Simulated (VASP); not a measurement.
# ZrAl14N16 (a cell with a defect) in VASP: a series of runs, part 2 of 3

VASP 6.6.1.

## 3. Single point, PBE

INCAR

```
PREC = Accurate
ENCUT = 520
EDIFF = 1E-6
ISMEAR = -1
SIGMA = 0.01
LREAL = Auto
LASPH = True
NELM = 120
ALGO = Normal
ISIF = 2
LWAVE = False
LCHARG = False
GGA = PE
NBANDS = 88
NELECT = 136.0
GGA_COMPAT = False
```

KPOINTS

```
regular mesh
0
Gamma
  1 1 1
```

POSCAR

```
ZrAl14N16
1.0
    6.2595139100      0.0000000600      0.0000000000
   -3.1297570100      5.4208980300      0.0000000000
    0.0000000000      0.0000000000     10.0348065900
Zr N Al
1 16 14
Direct
    0.2053027010      0.2948277165      0.3862661393
    0.3641802355      0.1368308303      0.4852346636
    0.1496648458      0.3514413996      0.1864357806
    0.3375227962      0.1639359336      0.9370672883
    0.1715819923      0.3299635927      0.7391639224
    0.3480678231      0.6638101213      0.4237557507
    0.1443937628      0.8316983582      0.1864972666
    0.3349364342      0.6779450489      0.9491079788
    0.1650459062      0.8157026688      0.6940569245
    0.8366878559      0.1526748788      0.4235700969
    0.6699198744      0.3570675835      0.1860688578
    0.8235262995      0.1663833087      0.9490816703
    0.6857692155      0.3364149166      0.6940115823
    0.8392197163      0.6619537814      0.4458050048
    0.6611839298      0.8397479412      0.1874842313
    0.8275841331      0.6740198635      0.9362723552
    0.6659381097      0.8355335103      0.6865147762
    0.3397486315      0.1616909181      0.7386179229
    0.1679332683      0.3335475008      0.9871147900
    0.3259485525      0.6937549756      0.2263300224
    0.1727772818      0.8084780354      0.5026146697
    0.3339864976      0.6617907144      0.7572076185
    0.1628550470      0.8438771519      1.0033979140
    0.8072262619      0.1751004993      0.2259759548
    0.6925233258      0.3283872799      0.5025331535
    0.8397557271      0.1674882915      0.7571655649
    0.6577125933      0.3386857584      1.0031260603
    0.8300910330      0.6710196226      0.2434237250
    0.6719558422      0.8288918063      0.4946208933
    0.8356830151      0.6658601453      0.7477179488
    0.6643483754      0.8369275598      0.9989101345
```

Potentials or basis: VASP PAW PBE potentials, release 64 (Zr_sv, N, Al).

The run is started by

```
> cat potpaw_PBE.64/Zr_sv/POTCAR potpaw_PBE.64/N/POTCAR potpaw_PBE.64/Al/POTCAR > POTCAR
> mpirun -np 1 vasp_gam > vasp.out
```

OUTCAR:

```text
PREC = Accurate
   ENCUT = 520
   EDIFF = 1E-6
   ISMEAR = -1
   LREAL = Auto
   LASPH = True
   NELM = 120
   ISIF = 2
   GGA = PE
   NELECT = 136.0

 ion  position               nearest neighbor table
   1  0.205  0.295  0.386-   2 1.98  10 2.05   6 2.05   3 2.10  24 2.74  20 2.74  21 3.17  25 3.17
                            29 3.33  29 3.34  25 3.52  21 3.52
   2  0.364  0.137  0.485-  25 1.80  21 1.80   1 1.98  18 2.56
   3  0.150  0.351  0.186-  24 1.90  20 1.90  19 2.01   1 2.10
   4  0.338  0.164  0.937-  27 1.86  23 1.86  19 1.91  18 1.99
   5  0.172  0.330  0.739-  26 1.81  22 1.81  18 1.82  19 2.49
   6  0.348  0.664  0.424-  29 1.89  21 1.91  20 2.00   1 2.05
   7  0.144  0.832  0.186-  20 1.78  28 1.80  23 1.84
   8  0.335  0.678  0.949-  31 1.85  19 1.91  23 1.91  22 1.93
   9  0.165  0.816  0.694-  22 1.86  30 1.87  21 1.92  18 1.93
  10  0.837  0.153  0.424-  29 1.89  25 1.91  24 2.00   1 2.05
  11  0.670  0.357  0.186-  24 1.78  28 1.80  27 1.84
  12  0.824  0.166  0.949-  31 1.85  19 1.91  27 1.91  26 1.93
  13  0.686  0.336  0.694-  26 1.86  30 1.87  25 1.92  18 1.93
  14  0.839  0.662  0.446-  29 1.88  25 1.90  21 1.90  28 2.03
  15  0.661  0.840  0.187-  24 1.86  20 1.86  31 1.89  28 1.91
  16  0.828  0.674  0.936-  31 1.88  30 1.89  27 1.94  23 1.94
  17  0.666  0.836  0.687-  29 1.93  26 1.93  22 1.93  30 1.94
  18  0.340  0.162  0.739-   5 1.82   9 1.93  13 1.93   4 1.99   2 2.56  25 3.05  21 3.05  19 3.11
                            22 3.12  26 3.12  30 3.13  30 3.13  26 3.15  22 3.15  27 3.17  23 3.17
  19  0.168  0.334  0.987-   8 1.91  12 1.91   4 1.91   3 2.01   5 2.49  22 2.91  26 2.91  23 3.05
                            27 3.05  24 3.10  20 3.10  18 3.11  31 3.13  31 3.13  27 3.21  23 3.21
  20  0.326  0.694  0.226-   7 1.78  15 1.86   3 1.90   6 2.00   1 2.74  23 2.81  31 2.93  24 3.01
                            28 3.04  19 3.10  21 3.13  28 3.23  24 3.25  29 3.29
  21  0.173  0.808  0.503-   2 1.80  14 1.90   6 1.91   9 1.92  25 3.01  18 3.05  22 3.05  29 3.06
                            30 3.07  20 3.13   1 3.17  29 3.20  28 3.20  25 3.25   1 3.52
  22  0.334  0.662  0.757-   5 1.81   9 1.86   8 1.93  17 1.93  19 2.91  31 3.02  21 3.05  26 3.09
                            18 3.12  23 3.13  30 3.13  30 3.13  18 3.15  26 3.17  29 3.21
  23  0.163  0.844  0.003-   7 1.84   4 1.86   8 1.91  16 1.94  20 2.81  28 3.01  19 3.05  27 3.10
                            31 3.10  30 3.12  22 3.13  31 3.16  27 3.16  18 3.17  19 3.21
  24  0.807  0.175  0.226-  11 1.78  15 1.86   3 1.90  10 2.00   1 2.74  27 2.81  31 2.93  20 3.01
                            28 3.04  19 3.10  25 3.13  28 3.23  20 3.25  29 3.29
  25  0.693  0.328  0.503-   2 1.80  14 1.90  10 1.91  13 1.92  21 3.01  18 3.05  26 3.05  29 3.07
                            30 3.07  24 3.13   1 3.17  29 3.20  28 3.20  21 3.25   1 3.52
  26  0.840  0.167  0.757-   5 1.81  13 1.86  12 1.93  17 1.93  19 2.91  31 3.02  25 3.05  22 3.09
                            18 3.12  27 3.12  30 3.13  30 3.13  18 3.15  22 3.17  29 3.21
  27  0.658  0.339  0.003-  11 1.84   4 1.86  12 1.91  16 1.94  24 2.81  28 3.01  19 3.05  23 3.10
                            31 3.10  30 3.12  26 3.12  31 3.16  23 3.16  18 3.17  19 3.21
  28  0.830  0.671  0.243-  11 1.80   7 1.80  15 1.91  14 2.03  23 3.01  27 3.01  20 3.04  24 3.04
                            31 3.04  29 3.05  25 3.20  21 3.20  20 3.23  24 3.23
  29  0.672  0.829  0.495-  14 1.88   6 1.89  10 1.89  17 1.93  28 3.05  21 3.06  25 3.07  30 3.10
                            25 3.20  21 3.20  22 3.21  26 3.21  20 3.29  24 3.29   1 3.33   1 3.34
  30  0.836  0.666  0.748-   9 1.87  13 1.87  16 1.89  17 1.94  21 3.07  25 3.07  29 3.10  27 3.12
                            23 3.12  26 3.13  22 3.13  31 3.13  18 3.13  18 3.13  22 3.13  26 3.13
  31  0.664  0.837  0.999-   8 1.85  12 1.85  16 1.88  15 1.89  24 2.93  20 2.93  22 3.02  26 3.02
                            28 3.04  27 3.10  23 3.10  30 3.13  19 3.13  19 3.13  23 3.16  27 3.16

  LATTYP: Found a hexagonal cell.
 ALAT       =     6.2595139100
 C/A-ratio  =     1.6031287308

  Lattice vectors:

 A1 = (   6.2595139100,   0.0000000600,   0.0000000000)
 A2 = (  -3.1297570100,   5.4208980300,   0.0000000000)
 A3 = (   0.0000000000,   0.0000000000,  10.0348065900)

[... 153 lines left out ...]
   ICHARG =      2    charge: 1-file 2-atom 10-const
   ISPIN  =      1    spin polarized calculation?
   LNONCOLLINEAR =      F non collinear calculations
   LSORBIT =      F    spin-orbit coupling
   LASPH  =      T    aspherical Exc in radial PAW
   ENCUT  =  520.0 eV  38.22 Ry    6.18 a.u.  11.64 11.64 18.66*2*pi/ulx,y,z
   NELM   =    120;   NELMIN=  2; NELMDL= -5     # of ELM steps
   EDIFF  = 0.1E-05   stopping-criterion for ELM
   LREAL  =      T    real-space projection
   EDIFFG = 0.1E-04   stopping-criterion for IOM
   NSW    =      0    number of steps for IOM
   IBRION =     -1    ionic relax: 0-MD 1-quasi-New 2-CG
   NFREE  =      0    steps in history (QN), initial steepest desc. (CG)
   ISIF   =      2    stress and relaxation
   ISYM   =      2    0-nonsym 1-usesym 2-fastsym
   POTIM  = 0.5000    time-step for ionic-motion
   TEBEG  =    0.0;   TEEND  =   0.0 temperature during run
   PSTRESS=    0.0 pullay stress
   NELECT =     136.0000    total number of electrons
   NUPDOWN=      -1.0000    fix difference up-down
   EMIN   =  10.00;   EMAX   =-10.00  energy-range for DOS
   EFERMI =   0.00;   METHOD = LEGACY
   ISMEAR =    -1;   SIGMA  =   0.01  broadening in eV -4-tet -1-fermi 0-gaus
   EFERMI_NEDOS =   21; number of points for ismear=-14 and -15
   IALGO  =     38    algorithm
   IMIX   =      4    mixing-type and parameters
     AMIX     =   0.40;   BMIX     =  1.00
     AMIX_MAG =   1.60;   BMIX_MAG =  1.00
  volume/ion in A,a.u.               =      10.98        74.12
  Fermi-wavevector in a.u.,A,eV,Ry     =   1.205630  2.278311 19.776675  1.453545
  Thomas-Fermi vector in A             =   2.341321
   LORBIT       =      0    0 simple, 1 ext, 2 COOP (PROOUT), +10 PAW based schemes
   GGA     = PE    functional components
   LHFCALC =     F    Hartree Fock is set to
   AEXX    =    0.0000 exact exchange contribution
   IVDW    =     0    specifies the selected vdW correction
   LEPSILON=     F    determine dielectric tensor
   LRPA    =     F    only Hartree local field effects (RPA)
 non-spin polarized calculation
  energy-cutoff  :      520.00
  volume of cell :      340.50
 maximum number of plane-waves:      4582
 NGX is ok and might be reduce to    48
   NGX = 23   NGY = 23   NGZ = 37

 number of electron     136.0000005 magnetization

 Free energy of the ion-electron system (eV)
  ---------------------------------------------------
  ext. energy  EPLUGINS =         0.00000000
  ---------------------------------------------------
  free energy    TOTEN  =      -209.33956691 eV

  energy without entropy =     -209.33956691  energy(sigma->0) =     -209.33956691

 E-fermi :   7.7835     XC(G=0): -10.7905

 val. band max:        7.3911143526   @ k =   0.0000   0.0000   0.0000
 cond. band min:       9.6347309434   @ k =   0.0000   0.0000   0.0000
 fundamental gap:      2.2436165908
 Fermi energy:         7.7834585388

 k-point     1 :       0.0000    0.0000    0.0000
  band No.  band energies     occupation
      1     -41.2711      2.00000
      2     -19.6996      2.00000
      3     -19.6231      2.00000
      4     -19.4744      2.00000
      5      -9.2592      2.00000
      6      -8.4526      2.00000
[... 72 lines left out ...]
     79      11.6289      0.00000
     80      11.8598      0.00000
 [bands above 80 left out]

------------------------ aborting loop because EDIFF is reached ----------------------------------------

  FORCE on cell =-STRESS in cart. coord.  units (eV):
  Direction    XX          YY          ZZ          XY          YZ          ZX
  --------------------------------------------------------------------------------------
  -------------------------------------------------------------------------------------
  Total       43.4612288     46.2842779     10.4515917      2.5270322     -5.0423982      8.6982948
  in kB      204.4992539    217.7826205     49.1781470     11.8905107    -23.7261276     40.9283133
  external PRESSURE =     157.1533405 kB  Pullay stress =       0.0000000 kB

 VOLUME and BASIS-vectors are now :
 -----------------------------------------------------------------------------
  energy-cutoff  :      520.00
  volume of cell :      340.50
      direct lattice vectors                 reciprocal lattice vectors
     6.259513910  0.000000060  0.000000000     0.159756813  0.092235641  0.000000000
    -3.129757010  5.420898030  0.000000000    -0.000000002  0.184471279  0.000000000
     0.000000000  0.000000000 10.034806590     0.000000000  0.000000000  0.099653141

 POSITION                                       TOTAL-FORCE (eV/Angst)
 -----------------------------------------------------------------------------------
      0.36236      1.59823      3.87611        -0.095755      0.092507      0.089658
      1.85134      0.74175      4.86924        -0.001698     -0.001541      0.033311
     -0.16310      1.90513      1.87085         0.035684     -0.022454      0.016924
      1.59965      0.88868      9.40329         0.010435     -0.006425     -0.014203
      0.04131      1.78870      7.41737         0.005854     -0.004653     -0.041560
      0.10117      3.59845      4.25231        -0.024380      0.050319      0.022940
[... 23 lines left out ...]
      3.14699      3.60956      7.50321         0.002057     -0.005426     -0.002279
      1.53912      4.53690     10.02387         0.005850     -0.004629     -0.006240
 -----------------------------------------------------------------------------------
    total drift:                                0.008152     -0.006041      0.017724

  FREE ENERGIE OF THE ION-ELECTRON SYSTEM (eV)
  ---------------------------------------------------
  free  energy   TOTEN  =      -209.3395669052 eV

  energy  without entropy=     -209.3395669052  energy(sigma->0) =     -209.33956691
```

Wall time 68 s (1 thread of Intel Xeon 8481C, shared host); peak memory 0.42 GiB.

What came out:

```yaml
Free_energy: -209.3396 eV
Largest_force: 0.161 eV/Å
```

Forces in eV/Å, atoms in the order of the input:
```
Zr  -0.096  0.093  0.090
N   -0.002 -0.002  0.033
N    0.036 -0.022  0.017
N    0.010 -0.006 -0.014
N    0.006 -0.005 -0.042
N   -0.024  0.050  0.023
N    0.010 -0.038 -0.043
N    0.012 -0.017  0.000
N    0.003 -0.003 -0.002
N   -0.067 -0.008  0.032
N    0.031  0.010 -0.031
N    0.018 -0.004 -0.001
N    0.002 -0.003  0.000
N   -0.006  0.004 -0.015
N    0.008 -0.003  0.010
N    0.002 -0.003 -0.009
N   -0.003 -0.001  0.004
Al   0.003 -0.003 -0.015
Al   0.020 -0.012  0.028
Al   0.021 -0.009 -0.013
Al  -0.024  0.015 -0.001
Al   0.001 -0.014 -0.001
Al   0.009 -0.012 -0.017
Al   0.022 -0.014 -0.003
Al  -0.025  0.011  0.005
Al   0.010  0.001 -0.001
Al   0.014 -0.004 -0.016
Al   0.002  0.009 -0.013
Al  -0.002  0.001  0.003
Al   0.002 -0.005 -0.002
Al   0.006 -0.005 -0.006
```

Caveat: the k points lie up to 1.16 Å⁻¹ apart, too coarse for converged energies, forces and pressures; the cell carries a net charge on a neutralising background, which shifts energy and pressure; the cell is charged against a uniform background, so pressure and absolute levels hang on convention.

(Part 2 of 3 ends here.)
